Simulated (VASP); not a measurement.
Here is a VASP 6.6.1 calculation.

The input INCAR:

```
SYSTEM = Lu
PREC = Accurate
ENCUT = 520
EDIFF = 1E-6
ISMEAR = -1
SIGMA = 0.1
LREAL = .FALSE.
LASPH = .TRUE.
NELM = 150
ALGO = Normal
ISIF = 2
LWAVE = .FALSE.
LCHARG = .FALSE.
MAGMOM = 0 0 0
LORBIT = 11
LSORBIT = .TRUE.
GGA_COMPAT = .FALSE.
LORBMOM = .TRUE.
GGA = CA
NBANDS = 36
```

Contents of KPOINTS:

```
Automatic mesh
0
G
  10 10 10
  0 0 0
```

The input POSCAR:

```
Lu
1.0
    3.0510203025      0.0000000000      0.0000000000
    0.0000000000      3.0510203025      0.0000000000
    0.0000000000      0.0000000000      3.0510203025
Lu
1
Direct
    0.0000000000      0.0000000000      0.0000000000
```

Potentials or basis: VASP PAW PBE potentials, release 64 (Lu).

The run is started by

```sh
$ cat potpaw_PBE.64/Lu/POTCAR > POTCAR
$ mpirun -np 1 vasp_ncl > vasp.out
```

(1) Estimate the pressure.

(2) Estimate the net moment.

Answers

(1) -0.4 GPa.

(2) 0.00 μB per cell.

Caveat: the PAW data sets were made with another functional, which shifts forces and pressure a little.

Cost: the LDA single point with spin-orbit coupling behind this took 3.2 min of wall time on one MPI rank of Intel Xeon 8259CL. The host was shared with other jobs.
